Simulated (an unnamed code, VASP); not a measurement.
**Two plane-wave programs on Sn3GeO4**

```xyz
8
Lattice="3.8106 0.0000 0.0000 0.0000 3.8106 0.0000 0.0000 0.0000 9.8979" Properties=species:S:1:pos:R:3 pbc="T T T"
Sn    1.9053    1.9053    1.2303
Sn    1.9053    1.9053    6.0300
Sn    0.0000    0.0000    8.7670
Ge    0.0000    0.0000    3.8781
O     0.0000    1.9053    0.0447
O     0.0000    1.9053    4.8494
O     1.9053    0.0000    0.0447
O     1.9053    0.0000    4.8494
```

Alike in both runs: functional PBE; k mesh 8 × 8 × 4; occupations gaussian, width 0.02 eV; no spin polarisation.

The unnamed code relaxed the structure, and its values are those at the end. VASP's run is a single point on that final structure, the one shown.

```csv
,VASP,unnamed code
version,VASP 6.6.1,unnamed code
potentials or method,"VASP PAW PBE potentials, release 64 (Sn_d, Ge_d, O)","scalar-relativistic, plane waves, PAW"
plane-wave cutoff (eV),520,420
valence electrons in the cell,80,80
```

```csv
,VASP,unnamed code,unnamed code less VASP
gap on the k mesh at the Fermi level (eV),0.80,0.80,-0.002
least direct gap on the mesh (eV),1.63,1.67,+0.037
pressure (GPa),0.2,0.0,-0.18
rms of the force components (eV/Å),0.031,0.000,-0.0304
```

Time and hardware:

|  | unnamed code | VASP |
| --- | --- | --- |
| wall time | 21 s | not given |
| run on | 4 threads | 1 core |
| processor | Arm Neoverse V1 | Intel Xeon Platinum 8259CL (Skylake/Cascade Lake) |
| launch command | `dft run input.yaml --threads 4 --pin off --max-ram 8192MiB --backend cpu --events-out ev --progress --plain --runs-dir out` | `mpirun -np 1 vasp_std > vasp.out` |

Each time is that of a single run on a shared host, so it is rough. The unnamed code's time covers its whole relaxation, of 2 steps. The unnamed code was a development build. These times show the scale of the cost.
